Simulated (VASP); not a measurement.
# Ti (Cmmm) in VASP: a series of runs

Runs on Ti. Level: PBE. Tasks: single point, relaxation of cell and atoms.

Everything below comes from runs of VASP 6.6.1. Logs are shortened: lines on timing, memory, paths and dates and some standing lists are left out, and cuts for length are marked.

## (1) The cell of the first run

It takes space group Cmmm (No. 65, orthorhombic). The conventional cell has a = 4.892 Å, b = 6.758 Å, c = 2.289 Å, α = 90.00°, β = 90.00°, γ = 90.00°. Within 3.0 Å of Ti (site symmetry mmm) lie 2 Ti at 2.29 Å.

The cell was generated, and may not be a known phase.

## (2) Single point, PBE

Contents of INCAR:

```
SYSTEM = Ti
PREC     = Accurate       ! precision mode
ENCUT    = 520            ! plane-wave cutoff, eV
EDIFF    = 1E-7           ! SCF threshold, eV
ISMEAR   = 0              ! smearing method
SIGMA    = 0.1            ! smearing width, eV
LREAL    = .False.        ! projectors in reciprocal space
LASPH    = .True.         ! aspherical terms in the spheres
NELM     = 60             ! most SCF steps
ALGO     = Normal         ! electronic algorithm
ISIF     = 2              ! what is computed and relaxed
LWAVE    = .False.        ! write WAVECAR
LCHARG   = .False.        ! write CHGCAR
GGA      = PE             ! functional
NBANDS   = 12             ! bands
```

Contents of KPOINTS:

```
Automatic mesh
0
Gamma
  4 4 8
  0 0 0
```

Contents of POSCAR:

```
Ti
1.0
    2.4461210500     -3.3788533100      0.0000000000
    2.4461210500      3.3788533100      0.0000000000
    0.0000000000      0.0000000000      2.2891414700
Ti
1
Direct
    0.0000000000      0.0000000000      0.0000000000
```

Potentials or basis: VASP PAW PBE potentials, release 64 (Ti_sv).

Launch:

```console
> cat potpaw_PBE.64/Ti_sv/POTCAR > POTCAR
> mpirun -np 1 vasp_std > vasp.out
```

OUTCAR:

```text
SYSTEM = Ti
   PREC = Accurate
   ENCUT = 520
   EDIFF = 1E-7
   ISMEAR = 0
   LREAL = .False.
   LASPH = .True.
   NELM = 60
   ISIF = 2
   GGA = PE

 ion  position               nearest neighbor table
   1  0.000  0.000  0.000-

  LATTYP: Found a base centered orthorhombic cell.
 ALAT       =     4.8922421000
 B/A-ratio  =     1.3813107532
 C/A-ratio  =     0.4679125487

  Lattice vectors:

 A1 = (   2.4461210500,  -3.3788533100,   0.0000000000)
 A2 = (   2.4461210500,   3.3788533100,   0.0000000000)
 A3 = (   0.0000000000,   0.0000000000,   2.2891414700)

Analysis of symmetry for initial positions (statically):
=====================================================================
 Subroutine PRICEL returns:
 Original cell was already a primitive cell.

 Routine SETGRP: Setting up the symmetry group for a
 base centered orthorhombic supercell.

 Subroutine GETGRP returns: Found  8 space group operations
 (whereof  8 operations were pure point group operations)
 out of a pool of  8 trial point group operations.

The static configuration has the point symmetry D_2h.

Analysis of symmetry for dynamics (positions and initial velocities):
=====================================================================
 Subroutine PRICEL returns:
 Original cell was already a primitive cell.

 Routine SETGRP: Setting up the symmetry group for a
 base centered orthorhombic supercell.

 Subroutine GETGRP returns: Found  8 space group operations
 (whereof  8 operations were pure point group operations)
 out of a pool of  8 trial point group operations.

The dynamic configuration has the point symmetry D_2h.

 Subroutine INISYM returns: Found  8 space group operations
 (whereof  8 operations are pure point group operations),
 and found     1 'primitive' translations

----------------------------------------------------------------------------------------

                                     Primitive cell

  volume of cell :      37.8399

  direct lattice vectors                    reciprocal lattice vectors
     2.446121050 -3.378853310  0.000000000     0.204405256 -0.147979197  0.000000000
     2.446121050  3.378853310  0.000000000     0.204405256  0.147979197  0.000000000
     0.000000000  0.000000000  2.289141470     0.000000000  0.000000000  0.436844998

  length of vectors
     4.171349648  4.171349648  2.289141470     0.252347680  0.252347680  0.436844998

  position of ions in fractional coordinates (direct lattice)
     0.000000000  0.000000000  0.000000000

  ion indices of the primitive-cell ions
   primitive index   ion index
                 1           1

----------------------------------------------------------------------------------------

 KPOINTS: Automatic mesh

Automatic generation of k-mesh.
 Grid dimensions read from file:
 generate k-points for:    4    4    8

 Generating k-lattice:

  Cartesian coordinates                     Fractional coordinates (reciprocal lattice)
     0.051101314 -0.036994799  0.000000000     0.250000000 -0.000000000  0.000000000
     0.051101314  0.036994799  0.000000000    -0.000000000  0.250000000  0.000000000
     0.000000000  0.000000000  0.054605625     0.000000000  0.000000000  0.125000000

  Length of vectors
     0.063086920  0.063086920  0.054605625

  Shift w.r.t. Gamma in fractional coordinates (k-lattice)
     0.000000000  0.000000000  0.000000000

 Subroutine IBZKPT returns following result:
 ===========================================

 Found     35 irreducible k-points:

 Following reciprocal coordinates:
            Coordinates               Weight
  0.000000  0.000000  0.000000      1.000000
  0.250000  0.000000  0.000000      4.000000
  0.500000  0.000000  0.000000      2.000000
  0.250000  0.250000  0.000000      2.000000
  0.500000  0.250000  0.000000      4.000000
 -0.250000  0.250000  0.000000      2.000000
[... 16 lines left out ...]
  0.250000  0.000000  0.375000      8.000000
  0.500000  0.000000  0.375000      4.000000
 [... further k-points ...]
   k-points           NKPTS =     35   k-points in BZ     NKDIM =     35   number of bands    NBANDS=     12
   number of dos      NEDOS =    301   number of ions     NIONS =      1
   total plane-waves  NPLWV =  18432
   dimension x,y,z NGX =    32 NGY =   32 NGZ =   18
   dimension x,y,z NGXF=    64 NGYF=   64 NGZF=   36
   ions per type =               1
   NGX,Y,Z   is equivalent  to a cutoff of  12.75, 12.75, 13.07 a.u.
   NGXF,Y,Z  is equivalent  to a cutoff of  25.51, 25.51, 26.14 a.u.
 SYSTEM =  Ti
   PREC   = accura    normal or accurate (medium, high low for compatibility)
   ISTART =      0    job   : 0-new  1-cont  2-samecut
   ICHARG =      2    charge: 1-file 2-atom 10-const
   ISPIN  =      1    spin polarized calculation?
   LNONCOLLINEAR =      F non collinear calculations
   LSORBIT =      F    spin-orbit coupling
   LASPH  =      T    aspherical Exc in radial PAW
   ENCUT  =  520.0 eV  38.22 Ry    6.18 a.u.   7.76  7.76  4.26*2*pi/ulx,y,z
   NELM   =     60;   NELMIN=  2; NELMDL= -5     # of ELM steps
   EDIFF  = 0.1E-06   stopping-criterion for ELM
   LREAL  =      F    real-space projection
   EDIFFG = 0.1E-05   stopping-criterion for IOM
   NSW    =      0    number of steps for IOM
   IBRION =     -1    ionic relax: 0-MD 1-quasi-New 2-CG
   NFREE  =      0    steps in history (QN), initial steepest desc. (CG)
   ISIF   =      2    stress and relaxation
   ISYM   =      2    0-nonsym 1-usesym 2-fastsym
   POTIM  = 0.5000    time-step for ionic-motion
   TEBEG  =    0.0;   TEEND  =   0.0 temperature during run
   PSTRESS=    0.0 pullay stress
   NELECT =      12.0000    total number of electrons
   NUPDOWN=      -1.0000    fix difference up-down
   EMIN   =  10.00;   EMAX   =-10.00  energy-range for DOS
   EFERMI =   0.00;   METHOD = LEGACY
   ISMEAR =     0;   SIGMA  =   0.10  broadening in eV -4-tet -1-fermi 0-gaus
   EFERMI_NEDOS =   21; number of points for ismear=-14 and -15
   IALGO  =     38    algorithm
   IMIX   =      4    mixing-type and parameters
     AMIX     =   0.40;   BMIX     =  1.00
     AMIX_MAG =   1.60;   BMIX_MAG =  1.00
  volume/ion in A,a.u.               =      37.84       255.36
  Fermi-wavevector in a.u.,A,eV,Ry     =   1.116397  2.109684 16.957512  1.246342
  Thomas-Fermi vector in A             =   2.253010
   LORBIT       =      0    0 simple, 1 ext, 2 COOP (PROOUT), +10 PAW based schemes
   GGA     = PE    functional components
   LHFCALC =     F    Hartree Fock is set to
   AEXX    =    0.0000 exact exchange contribution
   IVDW    =     0    specifies the selected vdW correction
   LEPSILON=     F    determine dielectric tensor
   LRPA    =     F    only Hartree local field effects (RPA)
 non-spin polarized calculation
 Gauss-broadening in eV      SIGMA  =   0.10
  energy-cutoff  :      520.00
  volume of cell :       37.84
 maximum number of plane-waves:      1048
 NGX is ok and might be reduce to    32

 number of electron      11.9999999 magnetization

 Free energy of the ion-electron system (eV)
  ---------------------------------------------------
  ext. energy  EPLUGINS =         0.00000000
  ---------------------------------------------------
  free energy    TOTEN  =        -5.38422367 eV

  energy without entropy =       -5.37578840  energy(sigma->0) =       -5.38000603

 E-fermi :   1.8900     XC(G=0):  -7.8800

 val. band max:        1.8004937172   @ k =   0.2500   0.2500   0.1250
 cond. band min:       1.9206857403   @ k =   0.5000   0.0000   0.2500
 fundamental gap:      0.1201920230
 Fermi energy:         1.8900331508

 k-point     1 :       0.0000    0.0000    0.0000
  band No.  band energies     occupation
      1     -55.0656      2.00000
      2     -31.4958      2.00000
      3     -31.4287      2.00000
      4     -29.5885      2.00000
      5      -1.5554      2.00000
      6       0.5505      2.00000
      7       1.7467      1.95728
      8       2.5180      0.00000
      9       5.9914      0.00000
     10       6.0485      0.00000
     11       7.5626      0.00000
     12       8.0736      0.00000

 k-point     2 :       0.2500    0.0000    0.0000
  band No.  band energies     occupation
      1     -55.0654      2.00000
      2     -31.4973      2.00000
      3     -31.4309      2.00000
      4     -29.5884      2.00000
      5      -1.0034      2.00000
      6       0.6104      2.00000
      7       1.7125      1.98796
      8       2.5253      0.00000
      9       5.1060      0.00000
     10       5.9859      0.00000
     11       6.0422      0.00000
     12       7.6782      0.00000

 k-point     3 :       0.5000    0.0000    0.0000
  band No.  band energies     occupation
      1     -55.0653      2.00000
      2     -31.4989      2.00000
      3     -31.4330      2.00000
      4     -29.5884      2.00000
      5      -0.2402      2.00000
      6       0.9813      2.00000
      7       1.4776      2.00000
      8       2.5493      0.00000
      9       3.1561      0.00000
     10       5.9792      0.00000
     11       6.0371      0.00000
     12       7.2793      0.00000
[... 286 lines left out ...]
 k-point    23 :       0.2500    0.0000    0.3750
  band No.  band energies     occupation
      1     -54.6644      2.00000
      2     -31.6809      2.00000
      3     -31.2192      2.00000
      4     -31.1531      2.00000
      5       1.1258      2.00000
      6       1.5148      2.00000
      7       3.0197      0.00000
      8       3.5442      0.00000
      9       3.6348      0.00000
     10       5.7159      0.00000
     11       9.3748      0.00000
     12      12.3887      0.00000

 k-point    24 :       0.5000    0.0000    0.3750
  band No.  band energies     occupation
      1     -54.6642      2.00000
      2     -31.6805      2.00000
      3     -31.2202      2.00000
      4     -31.1545      2.00000
      5       0.9155      2.00000
      6       1.5032      2.00000
      7       3.0880      0.00000
      8       3.6782      0.00000
      9       4.7708      0.00000
     10       6.1219      0.00000
     11       6.8259      0.00000
     12      12.7083      0.00000

 [... further k-points ...]
[... 5 lines left out ...]
  --------------------------------------------------------------------------------------
  -------------------------------------------------------------------------------------
  Total       -2.6233935     -2.6710768     -0.3389078      0.0000000      0.0000000      0.0000000
  in kB     -111.0769919   -113.0959468    -14.3496809      0.0000000      0.0000000      0.0000000
  external PRESSURE =     -79.5075399 kB  Pullay stress =       0.0000000 kB

 VOLUME and BASIS-vectors are now :
 -----------------------------------------------------------------------------
  energy-cutoff  :      520.00
  volume of cell :       37.84
      direct lattice vectors                 reciprocal lattice vectors
     2.446121050 -3.378853310  0.000000000     0.204405256 -0.147979197  0.000000000
     2.446121050  3.378853310  0.000000000     0.204405256  0.147979197  0.000000000
     0.000000000  0.000000000  2.289141470     0.000000000  0.000000000  0.436844998

 POSITION                                       TOTAL-FORCE (eV/Angst)
 -----------------------------------------------------------------------------------
      0.00000      0.00000      0.00000         0.000000      0.000000      0.000000
 -----------------------------------------------------------------------------------
    total drift:                                0.000000      0.000000     -0.000000

  FREE ENERGIE OF THE ION-ELECTRON SYSTEM (eV)
  ---------------------------------------------------
  free  energy   TOTEN  =        -5.3842236664 eV

  energy  without entropy=       -5.3757884035  energy(sigma->0) =       -5.38000603
```

Wall time 6.5 s (1 thread of AMD EPYC 9R45 (Zen 5), shared host); peak memory 0.12 GiB.

Results:

* Free energy: -5.3842 eV
* Pressure: -8.0 GPa
* Band gap on the k mesh: zero (bands 6 and 7 overlap by 1.09 eV)

Levels at points of the mesh, in eV from the Fermi level:
| k point | band 4 | band 5 | band 6 | band 7 | band 8 | band 9 |
| --- | --- | --- | --- | --- | --- | --- |
| (0.00, 0.00, 0.00) | -31.48 | -3.45 | -1.34 | -0.14 | 0.63 | 4.10 |
| (0.50, 0.00, 0.00) | -31.48 | -2.13 | -0.91 | -0.41 | 0.66 | 1.27 |
| (0.50, 0.50, 0.00) | -31.48 | -1.83 | -0.60 | 0.07 | 1.01 | 1.65 |
| (0.00, 0.00, 0.50) | -32.99 | -0.91 | -0.80 | 1.65 | 1.94 | 2.22 |
| (0.50, 0.00, 0.50) | -33.00 | -1.30 | -0.86 | 1.66 | 2.00 | 3.55 |
| (0.50, 0.50, 0.50) | -33.00 | -1.28 | -1.11 | 1.69 | 2.09 | 4.02 |

Caveat: the k points lie up to 0.40 Å⁻¹ apart, too coarse for converged energies and pressures of a metal.

## (3) Relaxation of cell and atoms, PBE

Contents of INCAR:

```
  PREC = Accurate
  ENCUT = 600
  EDIFF = 1E-6
  ISMEAR = 0
  SIGMA = 0.1
  LREAL = F
  LASPH = T
  NELM = 60
  ALGO = Fast
  ISIF = 3
  LWAVE = F
  LCHARG = F
  GGA = PE
  IBRION = 2
  NSW = 90
  EDIFFG = -0.04
```

Contents of KPOINTS:

```
regular mesh
0
Gamma
  4 4 8
```

POSCAR is that of step 2.

Potentials or basis: VASP PAW PBE potentials, release 64 (Ti_sv).

Launch:

```console
> cat potpaw_PBE.64/Ti_sv/POTCAR > POTCAR
> mpirun -np 1 vasp_std > vasp.out
```

Run time: 3.7 min. Hardware: 1 thread of AMD EPYC 9R45 (Zen 5), shared host; peak memory 0.15 GiB.

Results (log left out):

* Free energy: -7.4246 eV
* Relaxed volume: 17.78 Å³/atom
* Relaxed cell: a = 2.759 Å, b = 2.759 Å, c = 2.699 Å, α = 90.00°, β = 90.00°, γ = 120.05°
* Space group after relaxing (to 0.1 Å): P6/mmm (No. 191)
* Energy gained by relaxing: 2040.6 meV/atom
* Ionic steps: 13
* Pressure after relaxing: 0.1 GPa
* Band gap on the k mesh: zero (bands 6 and 7 overlap by 0.41 eV)

Stress tensor (GPa, compression positive):
```
 0.14  0.00  0.00
 0.00 -0.03  0.00
 0.00  0.00  0.14
```

Step by step:
| step | energy change (eV) | largest force (eV/Å) | pressure (GPa) | volume (Å³) |
| --- | --- | --- | --- | --- |
| 1 | 0.0000 | 0.0000 | -7.96 | 37.84 |
| 2 | -0.7416 | 0.0000 | -9.21 | 28.31 |
| 3 | -1.6547 | 0.0000 | 6.68 | 17.80 |
| 4 | -1.8520 | 0.0000 | 10.24 | 16.17 |
| 5 | -1.8561 | 0.0000 | 12.36 | 15.88 |
| 6 | -1.9829 | 0.0000 | 1.76 | 17.54 |
| 7 | -1.9984 | 0.0000 | -2.43 | 18.35 |
| 8 | -1.9988 | 0.0000 | -3.42 | 18.54 |
| 9 | -2.0306 | 0.0000 | -2.79 | 18.30 |
| 10 | -2.0368 | 0.0000 | -2.03 | 18.16 |
| 11 | -2.0404 | 0.0000 | 0.41 | 17.72 |
| 12 | -2.0404 | 0.0000 | 0.27 | 17.74 |
| 13 | -2.0406 | 0.0000 | 0.08 | 17.78 |

Final structure:
```
Ti
1.0
     1.37843   -2.38991    0.00000
     1.37843    2.38991    0.00000
     0.00000    0.00000    2.69858
Ti
1
Direct
  0.00000 0.00000 0.00000
```

Levels at points of the mesh, in eV from the Fermi level:
```csv
k point,band 4,band 5,band 6,band 7,band 8,band 9
"(0.00, 0.00, 0.00)",-32.35,-5.77,-1.26,1.11,1.12,3.86
"(0.50, 0.00, 0.00)",-32.41,-2.37,-0.44,0.87,1.89,3.48
"(0.50, 0.50, 0.00)",-32.41,-2.37,-0.44,0.86,1.89,3.48
"(0.00, 0.00, 0.50)",-32.29,-2.20,-0.48,1.52,1.54,2.43
"(0.50, 0.00, 0.50)",-32.47,-2.37,-1.06,1.62,4.37,4.66
"(0.50, 0.50, 0.50)",-32.47,-2.37,-1.06,1.63,4.37,4.66
```

Caveat: the k points lie up to 0.66 Å⁻¹ apart in the final cell; the volume moved by over 15 % at a fixed basis, so the end points are rough.

The gap in the log of VASP goes by the Fermi energy; the results here count the filled bands.